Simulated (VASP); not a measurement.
# CoSi3 (Pm-3m) in VASP: further runs

The runs below take CoSi3 through single point, with PBE.

All numbers are computed with VASP 6.6.1; they aren't measurements. Logs are shortened: lines on timing, memory, paths and dates and some standing lists are left out, and cuts for length are marked.

## Step 1: The cell of the first run

The structure is cubic, space group Pm-3m (No. 221). The conventional cell has a = 4.312 Å, b = 4.312 Å, c = 4.312 Å, α = 90.00°, β = 90.00°, γ = 90.00°. Co (site symmetry m-3m) has 6 Si at 2.16 Å within 2.9 Å. Within 2.9 Å of Si (site symmetry 4/mmm) lie 2 Co at 2.16 Å.

The cell was generated, and may not be a known phase.

## Step 2: Single point, PBE, collinear spin, ferromagnetic start

INCAR reads:

```
ALGO     = Normal         # electronic algorithm
EDIFF    = 1E-6           # SCF threshold, eV
ENCUT    = 600            # plane-wave cutoff, eV
GGA      = PE             # functional
GGA_COMPAT= False        
ISIF     = 2              # what is computed and relaxed
ISMEAR   = 0              # smearing method
ISPIN    = 2              # spin polarisation
LASPH    = True           # aspherical terms in the spheres
LCHARG   = True           # write CHGCAR
LELF     = True           # ELF
LMAXMIX  = 4              # l up to which the mixer works
LORBIT   = 11             # projections on sites
LREAL    = False          # projectors in reciprocal space
LVHAR    = True         
LWAVE    = False          # write WAVECAR
MAGMOM   = 3 0 0 0        # initial moments
NBANDS   = 22             # bands
NELM     = 200            # most SCF steps
PREC     = Accurate       # precision mode
SIGMA    = 0.2            # smearing width, eV
```

KPOINTS reads:

```
k-points
0
Gamma
  5 5 5
```

POSCAR reads:

```
CoSi3
1.0
    4.3115855540      0.0000000000      0.0000000000
    0.0000000000      4.3115855540      0.0000000000
    0.0000000000      0.0000000000      4.3115855540
Co Si
1 3
Direct
    0.0000000000      0.0000000000      0.0000000000
    0.5000000000      0.0000000000      0.0000000000
    0.0000000000      0.5000000000      0.0000000000
    0.0000000000      0.0000000000      0.5000000000
```

Potentials or basis: VASP PAW PBE potentials, release 64 (Co, Si).

On the command line:

```
cat potpaw_PBE.64/Co/POTCAR potpaw_PBE.64/Si/POTCAR > POTCAR
mpirun -np 1 vasp_std > vasp.out
```

OUTCAR:

```text
EDIFF = 1E-6
   ENCUT = 600
   GGA = PE
   ISIF = 2
   ISMEAR = 0
   ISPIN = 2
   LASPH = True
   LORBIT = 11
   LREAL = False
   NELM = 200
   PREC = Accurate

 ion  position               nearest neighbor table
   1  0.000  0.000  0.000-   2 2.16   3 2.16   4 2.16   4 2.16   3 2.16   2 2.16
   2  0.500  0.000  0.000-   1 2.16   1 2.16   4 3.05   4 3.05   3 3.05   3 3.05   3 3.05   4 3.05
                             4 3.05   3 3.05
   3  0.000  0.500  0.000-   1 2.16   1 2.16   4 3.05   4 3.05   2 3.05   2 3.05   4 3.05   4 3.05
                             2 3.05   2 3.05
   4  0.000  0.000  0.500-   1 2.16   1 2.16   3 3.05   2 3.05   2 3.05   3 3.05   3 3.05   3 3.05
                             2 3.05   2 3.05

  LATTYP: Found a simple cubic cell.
 ALAT       =     4.3115855540

  Lattice vectors:

 A1 = (   4.3115855540,   0.0000000000,   0.0000000000)
 A2 = (   0.0000000000,   4.3115855540,   0.0000000000)
 A3 = (   0.0000000000,   0.0000000000,   4.3115855540)

Analysis of symmetry for initial positions (statically):
=====================================================================
 Subroutine PRICEL returns:
 Original cell was already a primitive cell.

 Routine SETGRP: Setting up the symmetry group for a
 simple cubic supercell.

 Subroutine GETGRP returns: Found 48 space group operations
 (whereof 48 operations were pure point group operations)
 out of a pool of 48 trial point group operations.

The static configuration has the point symmetry O_h .

Analysis of symmetry for dynamics (positions and initial velocities):
=====================================================================
 Subroutine PRICEL returns:
 Original cell was already a primitive cell.

 Routine SETGRP: Setting up the symmetry group for a
 simple cubic supercell.

 Subroutine GETGRP returns: Found 48 space group operations
 (whereof 48 operations were pure point group operations)
 out of a pool of 48 trial point group operations.

The dynamic configuration has the point symmetry O_h .

Analysis of structural, dynamic, and magnetic symmetry:
=====================================================================
 Subroutine PRICEL returns:
 Original cell was already a primitive cell.

 Routine SETGRP: Setting up the symmetry group for a
 simple cubic supercell.

 Subroutine GETGRP returns: Found 48 space group operations
 (whereof 48 operations were pure point group operations)
 out of a pool of 48 trial point group operations.

The overall configuration has the point symmetry O_h .

 Subroutine INISYM returns: Found 48 space group operations
 (whereof 48 operations are pure point group operations),
 and found     1 'primitive' translations

----------------------------------------------------------------------------------------

                                     Primitive cell

  volume of cell :      80.1514

  direct lattice vectors                    reciprocal lattice vectors
     4.311585554  0.000000000  0.000000000     0.231933238  0.000000000  0.000000000
     0.000000000  4.311585554  0.000000000     0.000000000  0.231933238  0.000000000
     0.000000000  0.000000000  4.311585554     0.000000000  0.000000000  0.231933238

  length of vectors
     4.311585554  4.311585554  4.311585554     0.231933238  0.231933238  0.231933238

  position of ions in fractional coordinates (direct lattice)
     0.000000000  0.000000000  0.000000000
     0.500000000  0.000000000  0.000000000
     0.000000000  0.500000000  0.000000000
     0.000000000  0.000000000  0.500000000

  ion indices of the primitive-cell ions
   primitive index   ion index
                 1           1
                 2           2
                 3           3
                 4           4

----------------------------------------------------------------------------------------

 KPOINTS: k-points

Automatic generation of k-mesh.
 Grid dimensions read from file:
 generate k-points for:    5    5    5

 Generating k-lattice:

  Cartesian coordinates                     Fractional coordinates (reciprocal lattice)
     0.046386648  0.000000000  0.000000000     0.200000000  0.000000000  0.000000000
     0.000000000  0.046386648  0.000000000     0.000000000  0.200000000  0.000000000
     0.000000000  0.000000000  0.046386648     0.000000000  0.000000000  0.200000000

  Length of vectors
     0.046386648  0.046386648  0.046386648

  Shift w.r.t. Gamma in fractional coordinates (k-lattice)
     0.000000000  0.000000000  0.000000000

 Subroutine IBZKPT returns following result:
 ===========================================

 Found     10 irreducible k-points:

 Following reciprocal coordinates:
            Coordinates               Weight
  0.000000  0.000000  0.000000      1.000000
  0.200000  0.000000  0.000000      6.000000
  0.400000  0.000000  0.000000      6.000000
  0.200000  0.200000  0.000000     12.000000
  0.400000  0.200000  0.000000     24.000000
  0.400000  0.400000  0.000000     12.000000
  0.200000  0.200000  0.200000      8.000000
  0.400000  0.200000  0.200000     24.000000
  0.400000  0.400000  0.200000     24.000000
  0.400000  0.400000  0.400000      8.000000
   k-points           NKPTS =     10   k-points in BZ     NKDIM =     10   number of bands    NBANDS=     22
   number of dos      NEDOS =    301   number of ions     NIONS =      4
   total plane-waves  NPLWV =  46656
   dimension x,y,z NGX =    36 NGY =   36 NGZ =   36
   dimension x,y,z NGXF=    72 NGYF=   72 NGZF=   72
   ions per type =               1   3
   NGX,Y,Z   is equivalent  to a cutoff of  13.88, 13.88, 13.88 a.u.
   NGXF,Y,Z  is equivalent  to a cutoff of  27.76, 27.76, 27.76 a.u.
 SYSTEM =  unknown system
   PREC   = accura    normal or accurate (medium, high low for compatibility)
   ISTART =      0    job   : 0-new  1-cont  2-samecut
   ICHARG =      2    charge: 1-file 2-atom 10-const
   ISPIN  =      2    spin polarized calculation?
   LNONCOLLINEAR =      F non collinear calculations
   LSORBIT =      F    spin-orbit coupling
   LASPH  =      T    aspherical Exc in radial PAW
   ENCUT  =  600.0 eV  44.10 Ry    6.64 a.u.   8.61  8.61  8.61*2*pi/ulx,y,z
   NELM   =    200;   NELMIN=  2; NELMDL= -5     # of ELM steps
   EDIFF  = 0.1E-05   stopping-criterion for ELM
   LREAL  =      F    real-space projection
[... 7 lines left out ...]
   TEBEG  =    0.0;   TEEND  =   0.0 temperature during run
   PSTRESS=    0.0 pullay stress
   NELECT =      21.0000    total number of electrons
   NUPDOWN=      -1.0000    fix difference up-down
   EMIN   =  10.00;   EMAX   =-10.00  energy-range for DOS
   EFERMI =   0.00;   METHOD = LEGACY
   ISMEAR =     0;   SIGMA  =   0.20  broadening in eV -4-tet -1-fermi 0-gaus
   EFERMI_NEDOS =   21; number of points for ismear=-14 and -15
   IALGO  =     38    algorithm
   IMIX   =      4    mixing-type and parameters
     AMIX     =   0.40;   BMIX     =  1.00
     AMIX_MAG =   1.60;   BMIX_MAG =  1.00
  volume/ion in A,a.u.               =      20.04       135.22
  Fermi-wavevector in a.u.,A,eV,Ry     =   1.047557  1.979595 14.930697  1.097375
  Thomas-Fermi vector in A             =   2.182442
   LORBIT       =     11    0 simple, 1 ext, 2 COOP (PROOUT), +10 PAW based schemes
   GGA     = PE    functional components
   LHFCALC =     F    Hartree Fock is set to
   AEXX    =    0.0000 exact exchange contribution
   IVDW    =     0    specifies the selected vdW correction
   LEPSILON=     F    determine dielectric tensor
   LRPA    =     F    only Hartree local field effects (RPA)
 spin polarized calculation
 Gauss-broadening in eV      SIGMA  =   0.20
  energy-cutoff  :      600.00
  volume of cell :       80.15
 maximum number of plane-waves:      2721
 NGX is ok and might be reduce to    36

 number of electron      21.0000000 magnetization       0.0023498

 Free energy of the ion-electron system (eV)
  ---------------------------------------------------
  ext. energy  EPLUGINS =         0.00000000
  ---------------------------------------------------
  free energy    TOTEN  =       -21.32899953 eV

  energy without entropy =      -21.24346548  energy(sigma->0) =      -21.28623251

 E-fermi :   5.9288     XC(G=0):  -9.4616

 val. band max:        5.8880370599   @ k =   0.4000   0.4000   0.2000
 cond. band min:       5.9292140928   @ k =   0.4000   0.4000   0.2000
 fundamental gap:      0.0411770329
 Fermi energy:         5.9287537320

 spin component 1

 k-point     1 :       0.0000    0.0000    0.0000
  band No.  band energies     occupation
      1      -5.8203      1.00000
      2      -0.8020      1.00000
      3      -0.8020      1.00000
      4       2.0351      1.00000
      5       2.0351      1.00000
      6       2.0351      1.00000
[... 14 lines left out ...]
     21      12.9264      0.00000
     22      12.9264      0.00000

 k-point     2 :       0.2000    0.0000    0.0000
  band No.  band energies     occupation
      1      -5.5556      1.00000
      2      -1.4043      1.00000
      3      -0.7287      1.00000
      4       1.7082      1.00000
      5       2.1251      1.00000
      6       2.1251      1.00000
[... 14 lines left out ...]
     21      14.1436      0.00000
     22      14.1436      0.00000
[... 158 lines left out ...]
      6       1.8941      1.00000
[... 14 lines left out ...]
     21      15.3091      0.00000
     22      15.6446      0.00000

 k-point    10 :       0.4000    0.4000    0.4000
  band No.  band energies     occupation
      1      -2.7977      1.00000
      2      -1.6745      1.00000
      3      -1.6745      1.00000
      4      -0.0839      1.00000
      5       1.2179      1.00000
      6       1.2179      1.00000
[... 14 lines left out ...]
     21      15.0013      0.00000
     22      16.3418      0.00000
 Fermi energy:         5.9287537320

 spin component 2

 k-point     1 :       0.0000    0.0000    0.0000
  band No.  band energies     occupation
      1      -5.8200      1.00000
      2      -0.8016      1.00000
      3      -0.8016      1.00000
      4       2.0353      1.00000
      5       2.0353      1.00000
      6       2.0353      1.00000
[... 14 lines left out ...]
     21      12.9269      0.00000
     22      12.9269      0.00000

 k-point     2 :       0.2000    0.0000    0.0000
  band No.  band energies     occupation
      1      -5.5553      1.00000
      2      -1.4039      1.00000
      3      -0.7282      1.00000
      4       1.7087      1.00000
      5       2.1254      1.00000
      6       2.1254      1.00000
[... 14 lines left out ...]
     21      14.1441      0.00000
     22      14.1442      0.00000
[... 173 lines left out ...]
     21      15.3099      0.00000
     22      15.6452      0.00000

 k-point    10 :       0.4000    0.4000    0.4000
  band No.  band energies     occupation
      1      -2.7975      1.00000
      2      -1.6742      1.00000
      3      -1.6742      1.00000
      4      -0.0837      1.00000
      5       1.2186      1.00000
      6       1.2186      1.00000
[... 14 lines left out ...]
     21      15.0018      0.00000
     22      16.3408      0.00000

------------------------ aborting loop because EDIFF is reached ----------------------------------------

  FORCE on cell =-STRESS in cart. coord.  units (eV):
  Direction    XX          YY          ZZ          XY          YZ          ZX
  --------------------------------------------------------------------------------------
  -------------------------------------------------------------------------------------
  Total        0.2093784      0.2093784      0.2093784     -0.0000000      0.0000000     -0.0000000
  in kB        4.1853463      4.1853463      4.1853463     -0.0000000      0.0000000     -0.0000000
  external PRESSURE =       4.1853463 kB  Pullay stress =       0.0000000 kB

 VOLUME and BASIS-vectors are now :
 -----------------------------------------------------------------------------
  energy-cutoff  :      600.00
  volume of cell :       80.15
      direct lattice vectors                 reciprocal lattice vectors
     4.311585554  0.000000000  0.000000000     0.231933238  0.000000000  0.000000000
     0.000000000  4.311585554  0.000000000     0.000000000  0.231933238  0.000000000
     0.000000000  0.000000000  4.311585554     0.000000000  0.000000000  0.231933238

 POSITION                                       TOTAL-FORCE (eV/Angst)
 -----------------------------------------------------------------------------------
      0.00000      0.00000      0.00000         0.000000      0.000000      0.000000
      2.15579      0.00000      0.00000         0.000000      0.000000      0.000000
      0.00000      2.15579      0.00000         0.000000      0.000000      0.000000
      0.00000      0.00000      2.15579         0.000000      0.000000      0.000000
 -----------------------------------------------------------------------------------
    total drift:                                0.000000     -0.000000     -0.000000

  FREE ENERGIE OF THE ION-ELECTRON SYSTEM (eV)
  ---------------------------------------------------
  free  energy   TOTEN  =       -21.3289995305 eV

  energy  without entropy=      -21.2434654823  energy(sigma->0) =      -21.28623251

 total charge

# of ion       s       p       d       tot
------------------------------------------
    1        0.553   0.815   7.722   9.090
    2        0.830   0.728   0.000   1.558
    3        0.830   0.728   0.000   1.558
    4        0.830   0.728   0.000   1.558
--------------------------------------------------
tot          3.044   2.999   7.722  13.764

 magnetization (x)

# of ion       s       p       d       tot
------------------------------------------
    1        0.000  -0.000   0.001   0.001
    2        0.000   0.000   0.000   0.000
    3        0.000   0.000   0.000   0.000
    4        0.000   0.000   0.000   0.000
--------------------------------------------------
tot          0.000   0.000   0.001   0.001
```

Wall time 1.7 min (1 thread of Intel Xeon (Emerald Rapids), shared host); peak memory 0.24 GiB.

Results:

* Free energy: -21.3290 eV
* Pressure: 0.4 GPa
* Net moment: 0.00 μB per cell
* Valence electrons inside the program's atomic spheres: Co 9.09; Si 1.56

Caveat: the moments typed at the start vanished in this run.

## Step 3: Single point, PBE, collinear spin, ferromagnetic start

This run uses another cell than the first one, of 19.97 Å³/atom.

INCAR reads:

```
PREC = Accurate ; ENCUT = 600
EDIFF = 1E-6 ; ISMEAR = 0
SIGMA = 0.2 ; LREAL = F
LASPH = T ; NELM = 200
ALGO = Normal ; ISIF = 2
LWAVE = F ; LCHARG = F
ISPIN = 2 ; MAGMOM = 3 0 0 0
LORBIT = 11 ; LMAXMIX = 4
GGA = PE ; NBANDS = 22
GGA_COMPAT = F
```

KPOINTS reads:

```
regular mesh
0
Gamma
  5 5 5
```

POSCAR reads:

```
CoSi3
1.0
    4.3065226490      0.0000000000      0.0000000000
    0.0000000000      4.3065226490      0.0000000000
    0.0000000000      0.0000000000      4.3065226490
Co Si
1 3
Direct
    0.5000000000      0.5000000000      0.5000000000
    0.0000000000      0.5000000000      0.5000000000
    0.5000000000      0.0000000000      0.5000000000
    0.5000000000      0.5000000000      0.0000000000
```

Potentials or basis: VASP PAW PBE potentials, release 64 (Co, Si).

On the command line:

```
cat potpaw_PBE.64/Co/POTCAR potpaw_PBE.64/Si/POTCAR > POTCAR
mpirun -np 1 vasp_std > vasp.out
```

Wall time 55 s (1 thread of Intel Xeon 8481C, shared host); peak memory 0.25 GiB.

It converged, with:

* Free energy: -21.3280 eV
* Pressure: 0.7 GPa
* Net moment: 0.00 μB per cell
* Valence electrons inside the program's atomic spheres: Co 9.10; Si 1.56

Levels at points of the mesh, in eV from the Fermi level:
Spin up:
```csv
k point,band 8,band 9,band 10,band 11,band 12,band 13
"(0.00, 0.00, 0.00)",-2.95,-2.95,-0.55,-0.55,1.31,2.15
```
Spin down:
| k point | band 6 | band 7 | band 8 | band 9 | band 10 | band 11 | band 12 | band 13 | band 14 | band 15 |
| --- | --- | --- | --- | --- | --- | --- | --- | --- | --- | --- |
| (0.00, 0.00, 0.00) | -3.91 | -2.95 | -2.95 | -2.95 | -0.55 | -0.55 | 1.31 | 2.15 | 2.15 | 2.15 |

Caveat: the moments typed at the start vanished in this run.

(Part 1 of 2 ends here.)
